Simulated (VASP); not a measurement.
Input of a VASP 6.6.1 run:

The input POSCAR:

```
TiC
1.0
    0.0000000000      2.0990800000      2.2289200000
    2.0990800000      0.0000000000      2.2289200000
    2.0990800000      2.0990800000      0.0000000000
Ti C
1 1
Direct
    0.0000000000      0.0000000000      0.0000000000
    0.5000000000      0.5000000000      0.5000000000
```

The input INCAR.step1:

```
ALGO = Normal
EDIFF = 1E-4
ENCUT = 520
GGA = PE
ISMEAR = 0
LASPH = T
LCHARG = F
LREAL = F
LWAVE = T
NBANDS = 15
NELM = 80
PREC = Accurate
SIGMA = 0.15
```

INCAR.step2

```
ALGO = Normal
EDIFF = 1E-6
ENCUT = 520
ISIF = 2
ISMEAR = 0
ISTART = 1
LASPH = T
LCHARG = T
LELF = T
LMIXTAU = T
LREAL = F
LVHAR = T
LWAVE = F
METAGGA = R2SCAN
NBANDS = 15
NELM = 80
PREC = Accurate
SIGMA = 0.15
```

KPOINTS

```
k-points
0
Gamma
  18 18 18
```

Potentials or basis: VASP PAW PBE potentials, release 64 (Ti_sv, C).

Run with:

```bash
$ cat potpaw_PBE.64/Ti_sv/POTCAR potpaw_PBE.64/C/POTCAR > POTCAR
$ cp INCAR.step1 INCAR
$ mpirun -np 1 vasp_std > vasp.out
$ cp INCAR.step2 INCAR
$ mpirun -np 1 vasp_std > vasp.out
```

Question: Predict the pressure.

Answer: 11.6 GPa.

Question: Estimate the band gap on the k mesh.

Answer: Zero (bands 8 and 9 overlap by 1.73 eV).

Stress tensor (GPa, compression positive):
```
20.17  0.00  0.00
 0.00 20.17  0.00
 0.00  0.00 -5.66
```

Caveat: the cell differs from its parent crystal (strain -0.030 along x and y, +0.030 along z); the stress differs along the axes, from -6 to 20 GPa; the PAW data sets were made with another functional, which shifts forces and pressure a little.

The r2SCAN single point behind this (2 atoms in its input) took 3.6 min of wall time on one MPI rank of Intel Xeon 6975P-C (Granite Rapids). The host was shared, so the time is rough.
